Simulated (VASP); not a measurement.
Set up this calculation in VASP 6.6.1, as the native input.

```yaml
Task: single point
Functional: PBEsol
Potentials_or_basis: VASP PAW PBE potentials, release 64 (In_d, As)
Cutoff: 500 eV
k_mesh: 4 × 4 × 4
Occupations: fermi-dirac, width 0.02 eV
Spin: no spin polarisation
Dipole_correction: no
Further_INCAR_settings: ALGO = Normal; EDIFF = 1e-06; NBANDS = 16
```

The structure of InAs lies in POSCAR:

```
InAs
1.0
    0.0000000000      2.8414336054      2.8414336054
    2.8414336054      0.0000000000      2.8414336054
    2.8414336054      2.8414336054      0.0000000000
In As
1 1
Direct
    0.0000000000      0.0000000000      0.0000000000
    0.5000000000      0.5000000000      0.5000000000
```

The input as run:

INCAR

```
SYSTEM = InAs
PREC     = Accurate       ! precision mode
ENCUT    = 500            ! plane-wave cutoff, eV
EDIFF    = 1E-6           ! SCF threshold, eV
ISMEAR   = -1             ! smearing method
SIGMA    = 0.02           ! smearing width, eV
LREAL    = .FALSE.        ! projectors in reciprocal space
LASPH    = .TRUE.         ! aspherical terms in the spheres
NELM     = 120            ! most SCF steps
ALGO     = Normal         ! electronic algorithm
ISIF     = 2              ! what is computed and relaxed
LWAVE    = .FALSE.        ! write WAVECAR
LCHARG   = .FALSE.        ! write CHGCAR
GGA      = PS             ! functional
NBANDS   = 16             ! bands
GGA_COMPAT= .FALSE.
```

KPOINTS

```
Automatic mesh
0
G
  4 4 4
  0 0 0
```

Potentials or basis: VASP PAW PBE potentials, release 64 (In_d, As).

The run is started by

```console
$ cat potpaw_PBE.64/In_d/POTCAR potpaw_PBE.64/As/POTCAR > POTCAR
$ mpirun -np 1 vasp_std > vasp.out
```

Results of the run:

```json
{"Pressure": "0.0 GPa", "Band gap on the k mesh": "zero (bands 9 and 10 overlap by 2.60 eV)"}
```

Caveat: the k points lie up to 0.48 Å⁻¹ apart, too coarse for converged energies and pressures of a metal; the structure was generated, so it needn't be the stable form of InAs; the PAW data sets were made with another functional, which shifts forces and pressure a little; spin-orbit coupling is left out, which moves the levels of the heavy elements.

Run time: 9 s on 1 thread of Intel(R) Xeon(R) Platinum 8259CL CPU @ 2.50GHz (Skylake/Cascade Lake) (shared host), peak memory 0.16 GiB.
